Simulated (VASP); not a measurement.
# Ho4Ti (I4/mmm) in VASP: a series of runs, part 2 of 2

VASP 6.6.1.

### 3 Single point, PBE

This run uses another cell than the first one, of 29.74 Å³/atom.

File INCAR:

```
ALGO     = Normal         # electronic algorithm
EDIFF    = 1E-6           # SCF threshold, eV
ENCUT    = 500            # plane-wave cutoff, eV
GGA      = PE             # functional
GGA_COMPAT= False        
ISIF     = 2              # what is computed and relaxed
ISMEAR   = 0              # smearing method
LASPH    = True           # aspherical terms in the spheres
LCHARG   = False          # write CHGCAR
LMAXMIX  = 6              # l up to which the mixer works
LREAL    = False          # projectors in reciprocal space
LWAVE    = False          # write WAVECAR
NBANDS   = 32             # bands
NELM     = 200            # most SCF steps
PREC     = Accurate       # precision mode
SIGMA    = 0.1            # smearing width, eV
```

File KPOINTS:

```
k-points
0
Gamma
  4 4 4
```

File POSCAR:

```
Ho4Ti
1.0
   -2.6798680257      2.6798680257      5.1761405344
    2.6798680257     -2.6798680257      5.1761405344
    2.6798680257      2.6798680257     -5.1761405344
Ho Ti
4 1
Direct
    0.5000000000      0.0000000000      0.5000000000
    0.0000000000      0.5000000000      0.5000000000
    0.2822783326      0.2822783326      0.0000000000
    0.7177216674      0.7177216674      0.0000000000
    0.0000000000      0.0000000000      0.0000000000
```

Potentials or basis: VASP PAW PBE potentials, release 64 (Ho_3, Ti_sv), 4f in core.

Launch:

```
> cat potpaw_PBE.64/Ho_3/POTCAR potpaw_PBE.64/Ti_sv/POTCAR > POTCAR
> mpirun -np 1 vasp_std > vasp.out
```

OUTCAR:

```text
EDIFF = 1E-6
   ENCUT = 500
   GGA = PE
   ISIF = 2
   ISMEAR = 0
   LASPH = True
   LREAL = False
   NELM = 200
   PREC = Accurate

 ion  position               nearest neighbor table
   1  0.500  0.000  0.500-   5 2.68   5 2.68   4 3.50   3 3.50   3 3.50   4 3.50   2 3.79   2 3.79
                             2 3.79   2 3.79
   2  0.000  0.500  0.500-   5 2.68   5 2.68   4 3.50   3 3.50   4 3.50   3 3.50   1 3.79   1 3.79
                             1 3.79   1 3.79
   3  0.282  0.282  0.000-   5 2.92   1 3.50   2 3.50   1 3.50   2 3.50
[... 649 lines left out ...]
  -------------------------------------------------------------------------------------
  Total        0.5077547      0.5077547     -0.0639237      0.0000000     -0.0000000      0.0000000
  in kB        5.4710624      5.4710624     -0.6887786      0.0000000     -0.0000000      0.0000000
  external PRESSURE =       3.4177821 kB  Pullay stress =       0.0000000 kB

 VOLUME and BASIS-vectors are now :
 -----------------------------------------------------------------------------
  energy-cutoff  :      500.00
  volume of cell :      148.69
      direct lattice vectors                 reciprocal lattice vectors
    -2.679868026  2.679868026  5.176140534     0.000000000  0.186576352  0.096597068
     2.679868026 -2.679868026  5.176140534     0.186576352  0.000000000  0.096597068
     2.679868026  2.679868026 -5.176140534     0.186576352  0.186576352  0.000000000

 POSITION                                       TOTAL-FORCE (eV/Angst)
 -----------------------------------------------------------------------------------
      0.00000      2.67987      0.00000        -0.000000     -0.000000      0.000000
      2.67987      0.00000      0.00000        -0.000000     -0.000000      0.000000
      0.00000      0.00000      2.92222         0.000000      0.000000     -0.028453
      0.00000      0.00000      7.43006        -0.000000     -0.000000      0.028453
      0.00000      0.00000      0.00000        -0.000000     -0.000000     -0.000000
 -----------------------------------------------------------------------------------
    total drift:                               -0.000000     -0.000000      0.000000

  FREE ENERGIE OF THE ION-ELECTRON SYSTEM (eV)
  ---------------------------------------------------
  free  energy   TOTEN  =       -23.9381274260 eV

  energy  without entropy=      -23.9005767209  energy(sigma->0) =      -23.91935207
```

OSZICAR:

```text
N       E                     dE             d eps       ncg     rms          rms(c)
DAV:   1     0.427289707455E+03    0.42729E+03   -0.19791E+04   992   0.141E+03
DAV:   2     0.201415889904E+02   -0.40715E+03   -0.39706E+03  1240   0.685E+02
DAV:   3    -0.186192595031E+02   -0.38761E+02   -0.35124E+02  1472   0.172E+02
DAV:   4    -0.243942242297E+02   -0.57750E+01   -0.52198E+01  1640   0.451E+01
DAV:   5    -0.249322512606E+02   -0.53803E+00   -0.51587E+00  1520   0.129E+01    0.359E+01
DAV:   6    -0.242542822898E+02    0.67797E+00   -0.67828E+00  1480   0.161E+01    0.185E+01
DAV:   7    -0.269319227738E+02   -0.26776E+01   -0.25487E+01  1304   0.231E+01    0.191E+01
DAV:   8    -0.242497604677E+02    0.26822E+01   -0.42502E+00  1256   0.129E+01    0.884E+00
DAV:   9    -0.239853804838E+02    0.26438E+00   -0.38540E+00  1432   0.823E+00    0.368E+00
DAV:  10    -0.239506394527E+02    0.34741E-01   -0.10501E+00  1352   0.505E+00    0.120E+00
DAV:  11    -0.239376968559E+02    0.12943E-01   -0.55195E-02  1496   0.145E+00    0.545E-01
DAV:  12    -0.239380472647E+02   -0.35041E-03   -0.93232E-03  1480   0.507E-01    0.157E-01
DAV:  13    -0.239381098943E+02   -0.62630E-04   -0.77374E-04  1608   0.194E-01    0.103E-01
DAV:  14    -0.239381276473E+02   -0.17753E-04   -0.56322E-04  1400   0.129E-01    0.666E-02
DAV:  15    -0.239381290983E+02   -0.14510E-05   -0.65598E-05  1488   0.555E-02    0.247E-02
DAV:  16    -0.239381276560E+02    0.14424E-05   -0.91484E-06  1248   0.168E-02    0.966E-03
DAV:  17    -0.239381274260E+02    0.22994E-06   -0.42034E-06  1040   0.133E-02
   1 F= -.23938127E+02 E0= -.23919352E+02  d E =-.375507E-01
```

stdout:

```text
POSCAR found type information on POSCAR HoTi
 POSCAR found :  2 types and       5 ions
 scaLAPACK will be used
 LDA part: xc-table for (Slater+PW92), standard interpolation
 POSCAR, INCAR and KPOINTS ok, starting setup
 FFT: planning ... GRIDC
 FFT: planning ... GRID_SOFT
 FFT: planning ... GRID
 WAVECAR not read
 entering main loop
```

Wall time 50 s (1 thread of Intel Xeon 6975P-C (Granite Rapids), shared host); peak memory 0.33 GiB.

Results:

```yaml
Free_energy: -23.9381 eV
Pressure: 0.3 GPa
Largest_force: 0.028 eV/Å
Band_gap_on_the_k_mesh: zero (bands 24 and 25 overlap by 0.46 eV)
```

Forces in eV/Å, atoms in the order of the input:
```
Ho   0.000  0.000  0.000
Ho   0.000  0.000  0.000
Ho   0.000  0.000 -0.028
Ho   0.000  0.000  0.028
Ti   0.000  0.000  0.000
```

Levels at points of the mesh, in eV from the Fermi level:
| k point | band 22 | band 23 | band 24 | band 25 | band 26 | band 27 |
| --- | --- | --- | --- | --- | --- | --- |
| (0.00, 0.00, 0.00) | -0.88 | -0.69 | -0.37 | 0.19 | 0.19 | 0.49 |
| (0.50, 0.00, 0.00) | -0.48 | -0.46 | -0.36 | -0.14 | 0.22 | 0.64 |
| (0.50, 0.50, 0.00) | -0.47 | -0.16 | 0.31 | 0.35 | 0.39 | 1.39 |
| (0.50, 0.50, 0.50) | -1.51 | -1.51 | -0.55 | -0.05 | 0.50 | 1.43 |

Caveat: spin-orbit coupling is left out, which moves the levels of the heavy elements; the 4f electrons are frozen in the core, so they carry no moment and show no levels.
